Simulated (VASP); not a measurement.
# WS3 (P-4m2) in VASP: single point with PBE

Aim: the single point of WS3 with PBE.

Program: VASP 6.6.1. These are calculated values, not measurements. Logs are shortened: lines on timing, memory, paths and dates and some standing lists are left out, and cuts for length are marked.

## (1) The cell of the first run

Symmetry: P-4m2, No. 115, tetragonal system. Conventional cell: a = 6.325 Å, b = 6.325 Å, c = 7.247 Å, α = 90.00°, β = 90.00°, γ = 90.00°. Within 3.0 Å of W (site symmetry 2mm) lie 3 S at 2.28 to 2.46 Å and 1 W at 2.33 Å. S (site symmetry m) has 2 S at 2.04 to 2.72 Å and 1 W at 2.28 Å within 2.8 Å. Within 3.2 Å of S (site symmetry -4m2) lie 2 W at 2.46 Å and 4 S at 2.72 Å. S (site symmetry -4m2) has 12 S at 3.72 to 4.47 Å within 4.9 Å.

The cell was generated, and may not be a known phase.

## (2) Single point, PBE

INCAR reads:

```
SYSTEM = WS3
ALGO     = Normal         ! electronic algorithm
EDIFF    = 1E-6           ! SCF threshold, eV
ENCUT    = 500            ! plane-wave cutoff, eV
GGA      = PE             ! functional
GGA_COMPAT= .False.      
ISIF     = 2              ! what is computed and relaxed
ISMEAR   = 0              ! smearing method
LASPH    = .True.         ! aspherical terms in the spheres
LCHARG   = .False.        ! write CHGCAR
LREAL    = .False.        ! projectors in reciprocal space
LWAVE    = .False.        ! write WAVECAR
NBANDS   = 42             ! bands
NELM     = 120            ! most SCF steps
PREC     = Accurate       ! precision mode
SIGMA    = 0.15           ! smearing width, eV
```

KPOINTS reads:

```
k-points
0
Gamma
  3 3 2
  0 0 0
```

POSCAR reads:

```
WS3
1.0
    6.3246558357      0.0000000000      0.0000000000
    0.0000000000      6.3246558357      0.0000000000
    0.0000000000      0.0000000000      7.2468450377
W S
2 6
Direct
    0.5000000000      0.5000000000      0.6604205539
    0.5000000000      0.5000000000      0.3395794461
    0.1610428714      0.5000000000      0.2311901437
    0.8389571286      0.5000000000      0.2311901437
    0.5000000000      0.8389571286      0.7688098563
    0.5000000000      0.1610428714      0.7688098563
    0.5000000000      0.5000000000      0.0000000000
    0.0000000000      0.0000000000      0.0000000000
```

Potentials or basis: VASP PAW PBE potentials, release 64 (W_sv, S).

Started as:

```
> cat potpaw_PBE.64/W_sv/POTCAR potpaw_PBE.64/S/POTCAR > POTCAR
> mpirun -np 1 vasp_std > vasp.out
```

OUTCAR:

```text
SYSTEM = WS3
   EDIFF = 1E-6
   ENCUT = 500
   GGA = PE
   ISIF = 2
   ISMEAR = 0
   LASPH = .True.
   LREAL = .False.
   NELM = 120
   PREC = Accurate

 ion  position               nearest neighbor table
   1  0.500  0.500  0.660-   5 2.28   6 2.28   2 2.33   7 2.46
   2  0.500  0.500  0.340-   3 2.28   4 2.28   1 2.33   7 2.46
   3  0.161  0.500  0.231-   4 2.04   2 2.28   7 2.72
   4  0.839  0.500  0.231-   3 2.04   2 2.28   7 2.72
   5  0.500  0.839  0.769-   6 2.04   1 2.28   7 2.72
   6  0.500  0.161  0.769-   5 2.04   1 2.28   7 2.72
   7  0.500  0.500  0.000-   1 2.46   2 2.46   3 2.72   4 2.72   5 2.72   6 2.72
   8  0.000  0.000  0.000-

  LATTYP: Found a simple tetragonal cell.
 ALAT       =     6.3246558357
 C/A-ratio  =     1.1458085983

  Lattice vectors:

 A1 = (   6.3246558357,   0.0000000000,   0.0000000000)
 A2 = (   0.0000000000,   6.3246558357,   0.0000000000)
 A3 = (   0.0000000000,   0.0000000000,   7.2468450377)

Analysis of symmetry for initial positions (statically):
=====================================================================
 Subroutine PRICEL returns:
 Original cell was already a primitive cell.

 Routine SETGRP: Setting up the symmetry group for a
 simple tetragonal supercell.

 Subroutine GETGRP returns: Found  8 space group operations
 (whereof  8 operations were pure point group operations)
 out of a pool of 16 trial point group operations.

The static configuration has the point symmetry D_2d.

Analysis of symmetry for dynamics (positions and initial velocities):
=====================================================================
 Subroutine PRICEL returns:
 Original cell was already a primitive cell.

 Routine SETGRP: Setting up the symmetry group for a
 simple tetragonal supercell.

 Subroutine GETGRP returns: Found  8 space group operations
 (whereof  8 operations were pure point group operations)
 out of a pool of 16 trial point group operations.

The dynamic configuration has the point symmetry D_2d.

 Subroutine INISYM returns: Found  8 space group operations
 (whereof  8 operations are pure point group operations),
 and found     1 'primitive' translations

----------------------------------------------------------------------------------------

                                     Primitive cell

  volume of cell :     289.8830

  direct lattice vectors                    reciprocal lattice vectors
     6.324655836  0.000000000  0.000000000     0.158111370  0.000000000  0.000000000
     0.000000000  6.324655836  0.000000000     0.000000000  0.158111370  0.000000000
     0.000000000  0.000000000  7.246845038     0.000000000  0.000000000  0.137991084

  length of vectors
     6.324655836  6.324655836  7.246845038     0.158111370  0.158111370  0.137991084

  position of ions in fractional coordinates (direct lattice)
     0.500000000  0.500000000  0.660420554
     0.500000000  0.500000000  0.339579446
     0.161042871  0.500000000  0.231190144
     0.838957129  0.500000000  0.231190144
     0.500000000  0.838957129  0.768809856
     0.500000000  0.161042871  0.768809856
     0.500000000  0.500000000  0.000000000
     0.000000000  0.000000000  0.000000000

  ion indices of the primitive-cell ions
   primitive index   ion index
                 1           1
                 2           2
                 3           3
                 4           4
                 5           5
                 6           6
                 7           7
                 8           8

----------------------------------------------------------------------------------------

 KPOINTS: k-points

Automatic generation of k-mesh.
 Grid dimensions read from file:
 generate k-points for:    3    3    2

 Generating k-lattice:

  Cartesian coordinates                     Fractional coordinates (reciprocal lattice)
     0.052703790  0.000000000  0.000000000     0.333333333  0.000000000  0.000000000
     0.000000000  0.052703790  0.000000000     0.000000000  0.333333333  0.000000000
     0.000000000  0.000000000  0.068995542     0.000000000  0.000000000  0.500000000

  Length of vectors
     0.052703790  0.052703790  0.068995542

  Shift w.r.t. Gamma in fractional coordinates (k-lattice)
     0.000000000  0.000000000  0.000000000

 Subroutine IBZKPT returns following result:
 ===========================================

 Found      6 irreducible k-points:

 Following reciprocal coordinates:
            Coordinates               Weight
  0.000000  0.000000  0.000000      1.000000
  0.333333  0.000000  0.000000      4.000000
  0.333333  0.333333  0.000000      4.000000
  0.000000  0.000000  0.500000      1.000000
  0.333333  0.000000  0.500000      4.000000
  0.333333  0.333333  0.500000      4.000000
   k-points           NKPTS =      6   k-points in BZ     NKDIM =      6   number of bands    NBANDS=     42
   number of dos      NEDOS =    301   number of ions     NIONS =      8
   total plane-waves  NPLWV = 124416
   dimension x,y,z NGX =    48 NGY =   48 NGZ =   54
   dimension x,y,z NGXF=    96 NGYF=   96 NGZF=  108
   ions per type =               2   6
   NGX,Y,Z   is equivalent  to a cutoff of  12.62, 12.62, 12.39 a.u.
   NGXF,Y,Z  is equivalent  to a cutoff of  25.23, 25.23, 24.78 a.u.
 SYSTEM =  WS3
   PREC   = accura    normal or accurate (medium, high low for compatibility)
   ISTART =      0    job   : 0-new  1-cont  2-samecut
   ICHARG =      2    charge: 1-file 2-atom 10-const
   ISPIN  =      1    spin polarized calculation?
   LNONCOLLINEAR =      F non collinear calculations
   LSORBIT =      F    spin-orbit coupling
   LASPH  =      T    aspherical Exc in radial PAW
   ENCUT  =  500.0 eV  36.75 Ry    6.06 a.u.  11.53 11.53 13.21*2*pi/ulx,y,z
   NELM   =    120;   NELMIN=  2; NELMDL= -5     # of ELM steps
   EDIFF  = 0.1E-05   stopping-criterion for ELM
   LREAL  =      F    real-space projection
   EDIFFG = 0.1E-04   stopping-criterion for IOM
   NSW    =      0    number of steps for IOM
   IBRION =     -1    ionic relax: 0-MD 1-quasi-New 2-CG
   NFREE  =      0    steps in history (QN), initial steepest desc. (CG)
   ISIF   =      2    stress and relaxation
   ISYM   =      2    0-nonsym 1-usesym 2-fastsym
   POTIM  = 0.5000    time-step for ionic-motion
   TEBEG  =    0.0;   TEEND  =   0.0 temperature during run
   PSTRESS=    0.0 pullay stress
   NELECT =      64.0000    total number of electrons
   NUPDOWN=      -1.0000    fix difference up-down
   EMIN   =  10.00;   EMAX   =-10.00  energy-range for DOS
   EFERMI =   0.00;   METHOD = LEGACY
   ISMEAR =     0;   SIGMA  =   0.15  broadening in eV -4-tet -1-fermi 0-gaus
   EFERMI_NEDOS =   21; number of points for ismear=-14 and -15
   IALGO  =     38    algorithm
   IMIX   =      4    mixing-type and parameters
     AMIX     =   0.40;   BMIX     =  1.00
     AMIX_MAG =   1.60;   BMIX_MAG =  1.00
  volume/ion in A,a.u.               =      36.24       244.53
  Fermi-wavevector in a.u.,A,eV,Ry     =   0.989450  1.869790 13.320260  0.979012
  Thomas-Fermi vector in A             =   2.121050
   LORBIT       =      0    0 simple, 1 ext, 2 COOP (PROOUT), +10 PAW based schemes
   GGA     = PE    functional components
   LHFCALC =     F    Hartree Fock is set to
   AEXX    =    0.0000 exact exchange contribution
   IVDW    =     0    specifies the selected vdW correction
   LEPSILON=     F    determine dielectric tensor
   LRPA    =     F    only Hartree local field effects (RPA)
 non-spin polarized calculation
 Gauss-broadening in eV      SIGMA  =   0.15
  energy-cutoff  :      500.00
  volume of cell :      289.88
 maximum number of plane-waves:      7397
 NGX is ok and might be reduce to    48

 number of electron      64.0000003 magnetization

 Free energy of the ion-electron system (eV)
  ---------------------------------------------------
  ext. energy  EPLUGINS =         0.00000000
  ---------------------------------------------------
  free energy    TOTEN  =       -39.80533258 eV

  energy without entropy =      -39.62844421  energy(sigma->0) =      -39.71688839

 E-fermi :   0.4227     XC(G=0):  -7.0423

 val. band max:        0.4177507524   @ k =   0.3333   0.0000   0.5000
 cond. band min:       0.4410930167   @ k =   0.0000   0.0000   0.5000
 fundamental gap:      0.0233422644
 Fermi energy:         0.4226571604

 k-point     1 :       0.0000    0.0000    0.0000
  band No.  band energies     occupation
      1     -73.7061      2.00000
      2     -73.5162      2.00000
      3     -38.7116      2.00000
      4     -38.0252      2.00000
      5     -38.0252      2.00000
      6     -37.8131      2.00000
[... 34 lines left out ...]
     41       4.9134      0.00000
     42       5.3215      0.00000

 k-point     2 :       0.3333    0.0000    0.0000
  band No.  band energies     occupation
      1     -73.7061      2.00000
      2     -73.5162      2.00000
      3     -38.7116      2.00000
      4     -38.0252      2.00000
      5     -38.0252      2.00000
      6     -37.8132      2.00000
[... 34 lines left out ...]
     41       4.3993      0.00000
     42       5.1719      0.00000

 k-point     3 :       0.3333    0.3333    0.0000
  band No.  band energies     occupation
      1     -73.7061      2.00000
      2     -73.5162      2.00000
      3     -38.7116      2.00000
      4     -38.0252      2.00000
      5     -38.0252      2.00000
      6     -37.8132      2.00000
[... 34 lines left out ...]
     41       3.8009      0.00000
     42       5.3342      0.00000

 k-point     4 :       0.0000    0.0000    0.5000
  band No.  band energies     occupation
      1     -73.7061      2.00000
      2     -73.5162      2.00000
      3     -38.7100      2.00000
      4     -38.0252      2.00000
      5     -38.0252      2.00000
      6     -37.8132      2.00000
[... 34 lines left out ...]
     41       4.2191      0.00000
     42       4.2193      0.00000

 k-point     5 :       0.3333    0.0000    0.5000
  band No.  band energies     occupation
      1     -73.7061      2.00000
      2     -73.5162      2.00000
      3     -38.7100      2.00000
      4     -38.0252      2.00000
      5     -38.0251      2.00000
      6     -37.8132      2.00000
[... 34 lines left out ...]
     41       3.9319      0.00000
     42       4.7300      0.00000

 k-point     6 :       0.3333    0.3333    0.5000
  band No.  band energies     occupation
      1     -73.7061      2.00000
      2     -73.5162      2.00000
      3     -38.7100      2.00000
      4     -38.0252      2.00000
      5     -38.0252      2.00000
      6     -37.8132      2.00000
[... 34 lines left out ...]
     41       3.6171      0.00000
     42       4.3418      0.00000

------------------------ aborting loop because EDIFF is reached ----------------------------------------

  FORCE on cell =-STRESS in cart. coord.  units (eV):
  Direction    XX          YY          ZZ          XY          YZ          ZX
  --------------------------------------------------------------------------------------
  -------------------------------------------------------------------------------------
  Total        0.4219844      0.4219844      0.6003460      0.0000000      0.0000000     -0.0000000
  in kB        2.3322989      2.3322989      3.3180998      0.0000000      0.0000000     -0.0000000
  external PRESSURE =       2.6608992 kB  Pullay stress =       0.0000000 kB

 VOLUME and BASIS-vectors are now :
 -----------------------------------------------------------------------------
  energy-cutoff  :      500.00
  volume of cell :      289.88
      direct lattice vectors                 reciprocal lattice vectors
     6.324655836  0.000000000  0.000000000     0.158111370  0.000000000  0.000000000
     0.000000000  6.324655836  0.000000000     0.000000000  0.158111370  0.000000000
     0.000000000  0.000000000  7.246845038     0.000000000  0.000000000  0.137991084

 POSITION                                       TOTAL-FORCE (eV/Angst)
 -----------------------------------------------------------------------------------
      3.16233      3.16233      4.78597         0.000000      0.000000      0.201962
      3.16233      3.16233      2.46088         0.000000      0.000000     -0.201962
      1.01854      3.16233      1.67540        -0.120905      0.000000      0.009660
      5.30612      3.16233      1.67540         0.120905      0.000000      0.009660
      3.16233      5.30612      5.57145        -0.000000      0.120905     -0.009660
      3.16233      1.01854      5.57145         0.000000     -0.120905     -0.009660
      3.16233      3.16233      0.00000         0.000000      0.000000      0.000000
      0.00000      0.00000      0.00000         0.000000      0.000000      0.000000
 -----------------------------------------------------------------------------------
    total drift:                                0.000000     -0.000000      0.000000

  FREE ENERGIE OF THE ION-ELECTRON SYSTEM (eV)
  ---------------------------------------------------
  free  energy   TOTEN  =       -39.8053325762 eV

  energy  without entropy=      -39.6284442122  energy(sigma->0) =      -39.71688839
```

Run time: 65 s. Hardware: 1 thread of Intel Xeon 8481C, shared host; peak memory 0.36 GiB.

Results:

```yaml
Free_energy: -39.8053 eV
Pressure: 0.3 GPa
Largest_force: 0.202 eV/Å
Band_gap_on_the_k_mesh: zero (bands 32 and 33 overlap by 0.05 eV)
```

Forces in eV/Å, atoms in the order of the input:
```
W    0.000  0.000  0.202
W    0.000  0.000 -0.202
S   -0.121  0.000  0.010
S    0.121  0.000  0.010
S    0.000  0.121 -0.010
S    0.000 -0.121 -0.010
S    0.000  0.000  0.000
S    0.000  0.000  0.000
```

Stress tensor (GPa, compression positive):
```
0.23 0.00 0.00
0.00 0.23 0.00
0.00 0.00 0.33
```

Caveat: the k points lie up to 0.43 Å⁻¹ apart; spin-orbit coupling is left out, which moves the levels of the heavy elements.

The gap in the log of VASP goes by the Fermi energy; the results here count the filled bands.